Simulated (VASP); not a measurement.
Fe, 2 atoms in the cell. It takes space group P6_3/mmc (No. 194, hexagonal). Conventional cell: a = 2.466 Å, b = 2.466 Å, c = 3.892 Å, α = 90.00°, β = 90.00°, γ = 120.00°. Within 3.2 Å of Fe (site symmetry -6m2) lie 12 Fe at 2.41 to 2.47 Å. This isn't the form of Fe at room conditions, which is bcc.

| Property | Result |
| --- | --- |
| Program | VASP 6.6.1 |
| Task | single point |
| Functional | b88 exchange, pbe correlation |
| Potentials or basis | VASP PAW PBE potentials, release 64 (Fe_sv) |
| Cutoff | 690 eV |
| k mesh | 12 × 12 × 7 |
| Occupations | fermi-dirac, width 0.05 eV |
| Spin | collinear spin, ferromagnetic start |
| Starting moments | [3.0, 3.0] μB |
| Dipole correction | no |
| Further INCAR settings | ALGO = Normal; EDIFF = 1e-06; NBANDS = 27 |

Potentials or basis: VASP PAW PBE potentials, release 64 (Fe_sv).

Run with:

```bash
$ cat potpaw_PBE.64/Fe_sv/POTCAR > POTCAR
$ mpirun -np 1 vasp_std > vasp.out
```

Hardware: 1 thread of AMD EPYC 7571, on a shared host.

**Question.** Estimate the wall time of this run.

**Answer.** It took 6.4 min on 1 thread of AMD EPYC 7571, on a shared host, peak memory 0.19 GiB. Counts: scf iterations 16, k points 76.
